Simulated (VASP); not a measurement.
A run of VASP 6.6.1 is set up as follows.

INCAR

```
SYSTEM = Cr
ALGO = Fast
EDIFF = 1E-6
ENCUT = 520
GGA = PS
ISIF = 2
ISMEAR = 1
LASPH = .True.
LCHARG = .True.
LELF = .True.
LREAL = .False.
LVHAR = .True.
LWAVE = .False.
NBANDS = 19
NELM = 100
PREC = Accurate
SIGMA = 0.1
```

KPOINTS

```
k-points
0
Gamma
  18 18 18
  0 0 0
```

File POSCAR:

```
Cr
1.0
    2.8002225657      0.0000000000      0.0000000000
    0.0000000000      2.8002225657      0.0000000000
    0.0000000000      0.0000000000      2.8220299011
Cr
2
Direct
    0.0000000000      0.0000000000      0.0000000000
    0.5000000000      0.5000000000      0.5000000000
```

Potentials or basis: VASP PAW PBE potentials, release 64 (Cr_pv).

Command:

```bash
$ cat potpaw_PBE.64/Cr_pv/POTCAR > POTCAR
$ mpirun -np 1 vasp_std > vasp.out
```

(1) Predict the pressure.

(2) Predict the band gap on the k mesh.

Answers

(1) 1.5 GPa.

(2) zero (band 12 reaches 12.70 eV, above the bottom of band 13 at 11.03 eV).

Caveat: the PAW data sets were made with another functional, which shifts forces and pressure a little; the run has no spin polarisation.

The PBEsol single point behind this (2 atoms in its input) took 1.9 min on one MPI rank of Intel Xeon Platinum 8488C (Sapphire Rapids). The host was shared with other jobs.
